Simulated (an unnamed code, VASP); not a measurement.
## CO2 in VASP and in the unnamed code

```
C O
1.0
    -1.93397    1.93397    2.94882
     1.93397   -1.93397    2.94882
     1.93397    1.93397   -2.94882
C O
2 4
Cartesian
  0.0000 1.9340 1.4744
  0.0000 0.0000 0.0000
  -0.9670 1.2801 2.2116
  2.9009 0.6539 -0.7372
  0.6539 0.9670 0.7372
  1.2801 0.9670 3.6860
```

Alike in both runs: task relaxation of cell and atoms; functional LDA; k mesh 8 × 8 × 8; occupations gaussian, width 0.02 eV; no spin polarisation.

|  | VASP | unnamed code |
| --- | --- | --- |
| version | VASP 6.6.1 | unnamed code |
| potentials or method | VASP PAW LDA potentials, release 64 (C, O) | scalar-relativistic, plane waves, PAW |
| plane-wave cutoff (eV) | 600 | 420 |
| valence electrons in the cell | 32 | 32 |

VASP gave:

* gap on the k mesh at the Fermi level, each at its own relaxed structure (eV): 7.49
* relaxed volume (Å³/atom): 7.39
* relaxed length of the cell vector where the two differ most in proportion (Å): 4.028

Problem. Estimate the unnamed code's values.

Solution. gap on the k mesh at the Fermi level, each at its own relaxed structure (eV): 7.60; relaxed volume (Å³/atom): 7.35; relaxed length of the cell vector where the two differ most in proportion (Å): 4.021.

LDA's correlation is that of Perdew and Zunger in VASP and of Perdew and Wang (1992) in the unnamed code.

Run times:

- unnamed code: 43 s of wall time on 2 threads of an Intel Xeon at 2.5 GHz (Skylake/Cascade Lake), started by `dft run input.yaml --threads 2 --pin off --max-ram 6144MiB --backend cpu --events-out ev --progress --plain --runs-dir out`.

Each time is that of a single run on a shared host, so it is rough. The unnamed code's time covers its whole relaxation, of 6 steps. The unnamed code was a development build. These times show the scale of the cost.
